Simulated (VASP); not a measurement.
# WSeS (v_f.b) in VASP: single point with PBEsol+D4

Aim: the single point of WSeS (v_f.b) with PBEsol+D4.

All numbers are computed with VASP 6.6.1; they aren't measurements. Logs are shortened: lines on timing, memory, paths and dates and some standing lists are left out, and cuts for length are marked.

### 1 The cell of the first run

The cell holds a slab with vacuum, 3 atoms: a = 3.157 Å, b = 3.157 Å, c = 24.520 Å, α = 90.00°, β = 90.00°, γ = 120.00°.

### 2 Single point, PBEsol+D4

Input file INCAR:

```
ALGO = Normal
DIPOL = 0.5 0.5 0.624
EDIFF = 1E-6
ENCUT = 400
GGA = PS
GGA_COMPAT = False
IDIPOL = 3
ISIF = 2
ISMEAR = 0
IVDW = 13
LASPH = True
LCHARG = True
LDIPOL = True
LELF = True
LREAL = False
LVACPOTAV = True
LVHAR = True
LWAVE = False
NBANDS = 20
NELM = 120
NELMDL = -8
PREC = Accurate
SIGMA = 0.04
```

Input file KPOINTS:

```
k-points
0
Gamma
  12 12 1
```

Input file POSCAR:

```
WSeS
1.0
    3.1573229138      0.0000000000      0.0000000000
   -1.5786614569      2.7343218514      0.0000000000
    0.0000000000      0.0000000000     24.5200000000
Se W S
1 1 1
Direct
    0.3333333333      0.6666666667      0.5562388105
    0.6666666667      0.3333333333      0.6265556222
    0.3333333333      0.6666666667      0.6897464560
```

Potentials or basis: VASP PAW PBE potentials, release 64 (Se, W_sv, S).

On the command line:

```sh
$ cat potpaw_PBE.64/Se/POTCAR potpaw_PBE.64/W_sv/POTCAR potpaw_PBE.64/S/POTCAR > POTCAR
$ mpirun -np 1 vasp_std > vasp.out
```

OUTCAR:

```text
EDIFF = 1E-6
   ENCUT = 400
   GGA = PS
   ISIF = 2
   ISMEAR = 0
   IVDW = 13
   LASPH = True
   LREAL = False
   NELM = 120
   NELMDL = -8
   PREC = Accurate

 ion  position               nearest neighbor table
   1  0.333  0.667  0.556-   2 2.51   2 2.51   2 2.51
   2  0.667  0.333  0.627-   3 2.39   3 2.39   3 2.39   1 2.51   1 2.51   1 2.51
   3  0.333  0.667  0.690-   2 2.39   2 2.39   2 2.39

  LATTYP: Found a hexagonal cell.
 ALAT       =     3.1573229138
 C/A-ratio  =     7.7660729262

  Lattice vectors:

 A1 = (   3.1573229138,   0.0000000000,   0.0000000000)
 A2 = (  -1.5786614569,   2.7343218514,   0.0000000000)
 A3 = (   0.0000000000,   0.0000000000,  24.5200000000)

Analysis of symmetry for initial positions (statically):
=====================================================================
 Subroutine PRICEL returns:
 Original cell was already a primitive cell.

 Routine SETGRP: Setting up the symmetry group for a
 hexagonal supercell.

 Subroutine GETGRP returns: Found  6 space group operations
 (whereof  6 operations were pure point group operations)
 out of a pool of 24 trial point group operations.

The static configuration has the point symmetry C_3v.

Analysis of symmetry for dynamics (positions and initial velocities):
=====================================================================
 Subroutine PRICEL returns:
 Original cell was already a primitive cell.

 Routine SETGRP: Setting up the symmetry group for a
 hexagonal supercell.

 Subroutine GETGRP returns: Found  6 space group operations
 (whereof  6 operations were pure point group operations)
 out of a pool of 24 trial point group operations.

The dynamic configuration has the point symmetry C_3v.

 Subroutine INISYM returns: Found  6 space group operations
 (whereof  6 operations are pure point group operations),
 and found     1 'primitive' translations

----------------------------------------------------------------------------------------

                                     Primitive cell

  volume of cell :     211.6845

  direct lattice vectors                    reciprocal lattice vectors
     3.157322914  0.000000000  0.000000000     0.316724018  0.182860697  0.000000000
    -1.578661457  2.734321851  0.000000000     0.000000000  0.365721394  0.000000000
     0.000000000  0.000000000 24.520000000     0.000000000  0.000000000  0.040783034

  length of vectors
[... 81 lines left out ...]
   NSW    =      0    number of steps for IOM
   IBRION =     -1    ionic relax: 0-MD 1-quasi-New 2-CG
   NFREE  =      0    steps in history (QN), initial steepest desc. (CG)
   ISIF   =      2    stress and relaxation
   ISYM   =      2    0-nonsym 1-usesym 2-fastsym
   POTIM  = 0.5000    time-step for ionic-motion
   TEBEG  =    0.0;   TEEND  =   0.0 temperature during run
   PSTRESS=    0.0 pullay stress
   NELECT =      26.0000    total number of electrons
   NUPDOWN=      -1.0000    fix difference up-down
   EMIN   =  10.00;   EMAX   =-10.00  energy-range for DOS
   EFERMI =   0.00;   METHOD = LEGACY
   ISMEAR =     0;   SIGMA  =   0.04  broadening in eV -4-tet -1-fermi 0-gaus
   EFERMI_NEDOS =   21; number of points for ismear=-14 and -15
   IALGO  =     38    algorithm
   IMIX   =      4    mixing-type and parameters
     AMIX     =   0.40;   BMIX     =  1.00
     AMIX_MAG =   1.60;   BMIX_MAG =  1.00
  volume/ion in A,a.u.               =      70.56       476.17
  Fermi-wavevector in a.u.,A,eV,Ry     =   0.813772  1.537807  9.010123  0.662225
  Thomas-Fermi vector in A             =   1.923558
   LORBIT       =      0    0 simple, 1 ext, 2 COOP (PROOUT), +10 PAW based schemes
   GGA     = PS    functional components
   LHFCALC =     F    Hartree Fock is set to
   AEXX    =    0.0000 exact exchange contribution
   IVDW    =    13    specifies the selected vdW correction
   LEPSILON=     F    determine dielectric tensor
   LRPA    =     F    only Hartree local field effects (RPA)
 non-spin polarized calculation
 Gauss-broadening in eV      SIGMA  =   0.04
  energy-cutoff  :      400.00
  volume of cell :      211.68
 maximum number of plane-waves:      3870
 NGX is ok and might be reduce to    24
   NGX = 11   NGY = 11   NGZ = 79

 dipolmoment           0.000000      0.000000     -0.000020 electrons x Angstroem

 number of electron      25.9999996 magnetization

 dipolmoment           0.000000      0.000000      0.033043 electrons x Angstroem

 Free energy of the ion-electron system (eV)
  ---------------------------------------------------
  ext. energy  EPLUGINS =         0.00000000
  ---------------------------------------------------
  free energy    TOTEN  =       -24.18751585 eV

  energy without entropy =      -24.18751585  energy(sigma->0) =      -24.18751585

 E-fermi :  -1.9452     XC(G=0):  -3.3082

 val. band max:       -2.2647016132   @ k =   0.3333   0.3333   0.0000
 cond. band min:      -0.5154446017   @ k =   0.1667   0.1667   0.0000
 fundamental gap:      1.7492570116
 Fermi energy:        -1.9451692887

 k-point     1 :       0.0000    0.0000    0.0000
  band No.  band energies     occupation
      1     -76.0948      2.00000
      2     -40.4088      2.00000
      3     -40.1757      2.00000
      4     -40.1757      2.00000
      5     -17.3505      2.00000
      6     -15.7815      2.00000
[... 426 lines left out ...]
     19       4.7946      0.00000
     20       6.9163      0.00000

------------------------ aborting loop because EDIFF is reached ----------------------------------------

  DFT-D4 for vdW energy calculation

  Edisp (eV):   -0.56600

  FORCE on cell =-STRESS in cart. coord.  units (eV):
  Direction    XX          YY          ZZ          XY          YZ          ZX
  --------------------------------------------------------------------------------------
  -------------------------------------------------------------------------------------
  Total       1.05799     1.05799     0.10491    -0.00000     0.00000     0.00000
  in kB       8.00764     8.00764     0.79405    -0.00000     0.00000     0.00000
  external pressure =        5.60 kB  Pullay stress =        0.00 kB

 VOLUME and BASIS-vectors are now :
 -----------------------------------------------------------------------------
  energy-cutoff  :      400.00
  volume of cell :      211.68
      direct lattice vectors                 reciprocal lattice vectors
     3.157322914  0.000000000  0.000000000     0.316724018  0.182860697  0.000000000
    -1.578661457  2.734321851  0.000000000     0.000000000  0.365721394  0.000000000
     0.000000000  0.000000000 24.520000000     0.000000000  0.000000000  0.040783034

 POSITION                                       TOTAL-FORCE (eV/Angst)
 -----------------------------------------------------------------------------------
     -0.00000      1.82288     13.63898        -0.000000     -0.000000     -0.047417
      1.57866      0.91144     15.36314         0.000000      0.000000      0.019468
     -0.00000      1.82288     16.91258        -0.000000      0.000000      0.027949
 -----------------------------------------------------------------------------------
    total drift:                               -0.000000     -0.000000      0.000100

  FREE ENERGIE OF THE ION-ELECTRON SYSTEM (eV)
  ---------------------------------------------------
  free  energy   TOTEN  =       -24.7535171213 eV

  energy  without entropy=      -24.7535171213  energy(sigma->0) =      -24.75351712

 vacuum level on the upper side and lower side of the slab         3.472         2.780
```

Wall time 3.2 min (1 thread of AMD EPYC 7R43 (Zen 3), shared host); peak memory 0.27 GiB.

Results:

```yaml
Free_energy: -24.7535 eV
Largest_force: 0.047 eV/Å
Band_gap_on_the_k_mesh: 1.75 eV, indirect (least direct gap 2.06 eV)
Dispersion_energy_per_atom: -0.189 eV
```

Forces in eV/Å, atoms in the order of the input:
```
Se   0.000  0.000 -0.047
W    0.000  0.000  0.019
S    0.000  0.000  0.028
```

Caveat: the PAW data sets were made with another functional, which shifts forces and pressure a little; spin-orbit coupling is left out, which moves the levels of the heavy elements.
